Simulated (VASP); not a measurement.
# Ge2Sb2Se (I4mm) in VASP: single point with PBE

Aim: the single point of Ge2Sb2Se with PBE.

Everything below comes from runs of VASP 6.6.1. Logs are shortened: lines on timing, memory, paths and dates and some standing lists are left out, and cuts for length are marked.

## (1) The cell of the first run

The typed cell holds 5 atoms: a = 9.127 Å, b = 9.127 Å, c = 9.127 Å, α = 154.33°, β = 154.33°, γ = 36.62°.

The cell was generated, and may not be a known phase.

## (2) Single point, PBE

INCAR reads:

```
  PREC = Accurate
  ENCUT = 500
  EDIFF = 1E-6
  ISMEAR = 0
  SIGMA = 0.15
  LREAL = F
  LASPH = T
  NELM = 120
  ALGO = Normal
  ISIF = 2
  LWAVE = F
  LCHARG = F
  GGA = PE
  NBANDS = 30
  GGA_COMPAT = F
```

KPOINTS reads:

```
Automatic mesh
0
Gamma
  4 4 4
```

POSCAR reads:

```
Ge2Sb2Se
1.0
   -2.0276884876      2.0276884876      8.6650628923
    2.0276884876     -2.0276884876      8.6650628923
    2.0276884876      2.0276884876     -8.6650628923
Ge Sb Se
2 2 1
Direct
    0.3211415311      0.3211415311      0.0000000000
    0.6899355019      0.6899355019      0.0000000000
    0.8508330096      0.8508330096      0.0000000000
    0.1604073118      0.1604073118      0.0000000000
    0.0053796456      0.0053796456      0.0000000000
```

Potentials or basis: VASP PAW PBE potentials, release 64 (Ge_d, Sb, Se).

Run with:

```
> cat potpaw_PBE.64/Ge_d/POTCAR potpaw_PBE.64/Sb/POTCAR potpaw_PBE.64/Se/POTCAR > POTCAR
> mpirun -np 1 vasp_std > vasp.out
```

OUTCAR:

```text
PREC = Accurate
   ENCUT = 500
   EDIFF = 1E-6
   ISMEAR = 0
   LREAL = F
   LASPH = T
   NELM = 120
   ISIF = 2
   GGA = PE

 ion  position               nearest neighbor table
   1  0.321  0.321  0.000-   4 2.79   3 2.91   3 2.91   3 2.91   3 2.91
   2  0.690  0.690  0.000-   3 2.79   4 2.91   4 2.91   4 2.91   4 2.91
   3  0.851  0.851  0.000-   5 2.68   2 2.79   1 2.91   1 2.91   1 2.91   1 2.91
   4  0.160  0.160  0.000-   5 2.69   1 2.79   2 2.91   2 2.91   2 2.91   2 2.91
   5  0.005  0.005  0.000-   3 2.68   4 2.69

  LATTYP: Found a body centered tetragonal cell.
 ALAT       =     4.0553769752
 C/A-ratio  =     4.2733698718

  Lattice vectors:

 A1 = (  -2.0276884876,   2.0276884876,   8.6650628923)
 A2 = (   2.0276884876,  -2.0276884876,   8.6650628923)
 A3 = (   2.0276884876,   2.0276884876,  -8.6650628923)

Analysis of symmetry for initial positions (statically):
=====================================================================
 Subroutine PRICEL returns:
 Original cell was already a primitive cell.

 Routine SETGRP: Setting up the symmetry group for a
 body centered tetragonal supercell.

 Subroutine GETGRP returns: Found  8 space group operations
 (whereof  8 operations were pure point group operations)
 out of a pool of 16 trial point group operations.

The static configuration has the point symmetry C_4v.

Analysis of symmetry for dynamics (positions and initial velocities):
=====================================================================
 Subroutine PRICEL returns:
 Original cell was already a primitive cell.

 Routine SETGRP: Setting up the symmetry group for a
 body centered tetragonal supercell.

 Subroutine GETGRP returns: Found  8 space group operations
 (whereof  8 operations were pure point group operations)
 out of a pool of 16 trial point group operations.

The dynamic configuration has the point symmetry C_4v.

 Subroutine INISYM returns: Found  8 space group operations
 (whereof  8 operations are pure point group operations),
 and found     1 'primitive' translations

----------------------------------------------------------------------------------------

                                     Primitive cell

  volume of cell :     142.5063

  direct lattice vectors                    reciprocal lattice vectors
    -2.027688488  2.027688488  8.665062892     0.000000000  0.246586201  0.057702986
     2.027688488 -2.027688488  8.665062892     0.246586201  0.000000000  0.057702986
     2.027688488  2.027688488 -8.665062892     0.246586201  0.246586201  0.000000000

  length of vectors
     9.127231570  9.127231570  9.127231570     0.253247683  0.253247683  0.348725549

  position of ions in fractional coordinates (direct lattice)
     0.321141531  0.321141531  0.000000000
     0.689935502  0.689935502  0.000000000
     0.850833010  0.850833010  0.000000000
     0.160407312  0.160407312  0.000000000
     0.005379646  0.005379646  0.000000000

  ion indices of the primitive-cell ions
   primitive index   ion index
                 1           1
                 2           2
                 3           3
                 4           4
                 5           5

----------------------------------------------------------------------------------------

 KPOINTS: Automatic mesh

Automatic generation of k-mesh.
 Grid dimensions read from file:
 generate k-points for:    4    4    4

 Generating k-lattice:

  Cartesian coordinates                     Fractional coordinates (reciprocal lattice)
     0.000000000  0.061646550  0.014425746     0.250000000  0.000000000 -0.000000000
     0.061646550  0.000000000  0.014425746     0.000000000  0.250000000 -0.000000000
     0.061646550  0.061646550  0.000000000     0.000000000  0.000000000  0.250000000

  Length of vectors
     0.063311921  0.063311921  0.087181387

  Shift w.r.t. Gamma in fractional coordinates (k-lattice)
     0.000000000  0.000000000  0.000000000

 Subroutine IBZKPT returns following result:
 ===========================================

 Found     13 irreducible k-points:

 Following reciprocal coordinates:
            Coordinates               Weight
  0.000000  0.000000  0.000000      1.000000
  0.250000 -0.000000  0.000000      8.000000
  0.500000 -0.000000  0.000000      4.000000
  0.250000  0.250000  0.000000      8.000000
  0.500000  0.250000  0.000000     16.000000
 -0.250000  0.250000  0.000000      4.000000
  0.500000  0.500000  0.000000      2.000000
  0.250000  0.250000  0.250000      2.000000
 -0.250000  0.250000  0.250000      4.000000
  0.500000  0.500000  0.250000      4.000000
 -0.250000  0.500000  0.250000      8.000000
 -0.250000 -0.250000  0.250000      2.000000
  0.500000  0.500000  0.500000      1.000000
   k-points           NKPTS =     13   k-points in BZ     NKDIM =     13   number of bands    NBANDS=     30
   number of dos      NEDOS =    301   number of ions     NIONS =      5
   total plane-waves  NPLWV = 343000
   dimension x,y,z NGX =    70 NGY =   70 NGZ =   70
   dimension x,y,z NGXF=   140 NGYF=  140 NGZF=  140
   ions per type =               2   2   1
   NGX,Y,Z   is equivalent  to a cutoff of  12.75, 12.75, 12.75 a.u.
   NGXF,Y,Z  is equivalent  to a cutoff of  25.50, 25.50, 25.50 a.u.
 SYSTEM =  unknown system
   PREC   = accura    normal or accurate (medium, high low for compatibility)
   ISTART =      0    job   : 0-new  1-cont  2-samecut
   ICHARG =      2    charge: 1-file 2-atom 10-const
   ISPIN  =      1    spin polarized calculation?
   LNONCOLLINEAR =      F non collinear calculations
   LSORBIT =      F    spin-orbit coupling
   LASPH  =      T    aspherical Exc in radial PAW
   ENCUT  =  500.0 eV  36.75 Ry    6.06 a.u.  16.64 16.64 16.64*2*pi/ulx,y,z
   NELM   =    120;   NELMIN=  2; NELMDL= -5     # of ELM steps
   EDIFF  = 0.1E-05   stopping-criterion for ELM
   LREAL  =      F    real-space projection
   EDIFFG = 0.1E-04   stopping-criterion for IOM
   NSW    =      0    number of steps for IOM
   IBRION =     -1    ionic relax: 0-MD 1-quasi-New 2-CG
   NFREE  =      0    steps in history (QN), initial steepest desc. (CG)
   ISIF   =      2    stress and relaxation
   ISYM   =      2    0-nonsym 1-usesym 2-fastsym
   POTIM  = 0.5000    time-step for ionic-motion
   TEBEG  =    0.0;   TEEND  =   0.0 temperature during run
   PSTRESS=    0.0 pullay stress
   NELECT =      44.0000    total number of electrons
   NUPDOWN=      -1.0000    fix difference up-down
   EMIN   =  10.00;   EMAX   =-10.00  energy-range for DOS
   EFERMI =   0.00;   METHOD = LEGACY
   ISMEAR =     0;   SIGMA  =   0.15  broadening in eV -4-tet -1-fermi 0-gaus
   EFERMI_NEDOS =   21; number of points for ismear=-14 and -15
   IALGO  =     38    algorithm
   IMIX   =      4    mixing-type and parameters
     AMIX     =   0.40;   BMIX     =  1.00
     AMIX_MAG =   1.60;   BMIX_MAG =  1.00
  volume/ion in A,a.u.               =      28.50       192.34
  Fermi-wavevector in a.u.,A,eV,Ry     =   1.106490  2.090964 16.657900  1.224321
  Thomas-Fermi vector in A             =   2.242992
   LORBIT       =      0    0 simple, 1 ext, 2 COOP (PROOUT), +10 PAW based schemes
   GGA     = PE    functional components
   LHFCALC =     F    Hartree Fock is set to
   AEXX    =    0.0000 exact exchange contribution
   IVDW    =     0    specifies the selected vdW correction
   LEPSILON=     F    determine dielectric tensor
   LRPA    =     F    only Hartree local field effects (RPA)
 non-spin polarized calculation
 Gauss-broadening in eV      SIGMA  =   0.15
  energy-cutoff  :      500.00
  volume of cell :      142.51
 maximum number of plane-waves:      3679
 NGX is ok and might be reduce to    70

 number of electron      44.0000001 magnetization

 Free energy of the ion-electron system (eV)
  ---------------------------------------------------
  ext. energy  EPLUGINS =         0.00000000
  ---------------------------------------------------
  free energy    TOTEN  =       -19.56295764 eV

  energy without entropy =      -19.54063154  energy(sigma->0) =      -19.55179459

 E-fermi :   4.4728     XC(G=0):  -9.1783

 val. band max:        4.4267492682   @ k =  -0.2500   0.5000   0.2500
 cond. band min:       4.5040644141   @ k =   0.5000  -0.0000   0.0000
 fundamental gap:      0.0773151459
 Fermi energy:         4.4727690360

 k-point     1 :       0.0000    0.0000    0.0000
  band No.  band energies     occupation
      1     -20.3429      2.00000
      2     -20.3309      2.00000
      3     -20.3200      2.00000
      4     -20.3200      2.00000
      5     -20.3099      2.00000
      6     -20.3099      2.00000
[... 22 lines left out ...]
     29       9.5503      0.00000
     30       9.5503      0.00000

 k-point     2 :       0.2500   -0.0000    0.0000
  band No.  band energies     occupation
      1     -20.3407      2.00000
      2     -20.3311      2.00000
      3     -20.3199      2.00000
      4     -20.3195      2.00000
      5     -20.3124      2.00000
      6     -20.3115      2.00000
[... 22 lines left out ...]
     29       8.9744      0.00000
     30       9.7958      0.00000

 k-point     3 :       0.5000   -0.0000    0.0000
  band No.  band energies     occupation
      1     -20.3382      2.00000
      2     -20.3318      2.00000
      3     -20.3194      2.00000
      4     -20.3190      2.00000
      5     -20.3144      2.00000
      6     -20.3134      2.00000
[... 22 lines left out ...]
     29       7.4820      0.00000
     30       9.7061      0.00000

 k-point     4 :       0.2500    0.2500    0.0000
  band No.  band energies     occupation
      1     -20.3391      2.00000
      2     -20.3311      2.00000
      3     -20.3211      2.00000
      4     -20.3193      2.00000
      5     -20.3138      2.00000
      6     -20.3100      2.00000
[... 253 lines left out ...]
     29       9.1858      0.00000
     30       9.7562      0.00000

 k-point    12 :      -0.2500   -0.2500    0.2500
  band No.  band energies     occupation
      1     -20.3429      2.00000
      2     -20.3309      2.00000
      3     -20.3200      2.00000
      4     -20.3200      2.00000
      5     -20.3099      2.00000
      6     -20.3099      2.00000
[... 22 lines left out ...]
     29       9.5332      0.00000
     30      10.0117      0.00000

 k-point    13 :       0.5000    0.5000    0.5000
  band No.  band energies     occupation
      1     -20.3429      2.00000
      2     -20.3309      2.00000
      3     -20.3200      2.00000
      4     -20.3200      2.00000
      5     -20.3099      2.00000
      6     -20.3099      2.00000
[... 22 lines left out ...]
     29       9.5287      0.00000
     30      10.3221      0.00000

------------------------ aborting loop because EDIFF is reached ----------------------------------------

  FORCE on cell =-STRESS in cart. coord.  units (eV):
  Direction    XX          YY          ZZ          XY          YZ          ZX
  --------------------------------------------------------------------------------------
  -------------------------------------------------------------------------------------
  Total       -0.0247381     -0.0247381     -0.0162430      0.0000000      0.0000000      0.0000000
  in kB       -0.2781265     -0.2781265     -0.1826173      0.0000000      0.0000000      0.0000000
  external PRESSURE =      -0.2462901 kB  Pullay stress =       0.0000000 kB

 VOLUME and BASIS-vectors are now :
 -----------------------------------------------------------------------------
  energy-cutoff  :      500.00
  volume of cell :      142.51
      direct lattice vectors                 reciprocal lattice vectors
    -2.027688488  2.027688488  8.665062892     0.000000000  0.246586201  0.057702986
     2.027688488 -2.027688488  8.665062892     0.246586201  0.000000000  0.057702986
     2.027688488  2.027688488 -8.665062892     0.246586201  0.246586201  0.000000000

 POSITION                                       TOTAL-FORCE (eV/Angst)
 -----------------------------------------------------------------------------------
      0.00000      0.00000      5.56542        -0.000000     -0.000000      0.004112
      0.00000      0.00000     11.95667         0.000000      0.000000     -0.004194
      0.00000      0.00000     14.74504        -0.000000     -0.000000      0.006219
      0.00000      0.00000      2.77988         0.000000      0.000000     -0.005269
      0.00000      0.00000      0.09323        -0.000000     -0.000000     -0.000868
 -----------------------------------------------------------------------------------
    total drift:                                0.000001      0.000001     -0.000056

  FREE ENERGIE OF THE ION-ELECTRON SYSTEM (eV)
  ---------------------------------------------------
  free  energy   TOTEN  =       -19.5629576372 eV

  energy  without entropy=      -19.5406315372  energy(sigma->0) =      -19.55179459
```

It took 5 min on 1 thread of Intel Xeon 8481C, shared host; peak memory 0.67 GiB.

What came out:

```yaml
Free_energy: -19.5630 eV
Pressure: 0.0 GPa
Largest_force: 0.006 eV/Å
Band_gap_on_the_k_mesh: zero (bands 22 and 23 overlap by 1.41 eV)
```

Forces in eV/Å, atoms in the order of the input:
```
Ge   0.000  0.000  0.004
Ge   0.000  0.000 -0.004
Sb   0.000  0.000  0.006
Sb   0.000  0.000 -0.005
Se   0.000  0.000 -0.001
```

Caveat: the k points lie up to 0.40 Å⁻¹ apart, too coarse for converged energies and pressures of a metal; spin-orbit coupling is left out, which moves the levels of the heavy elements.

The gap in the log of VASP goes by the Fermi energy; the results here count the filled bands.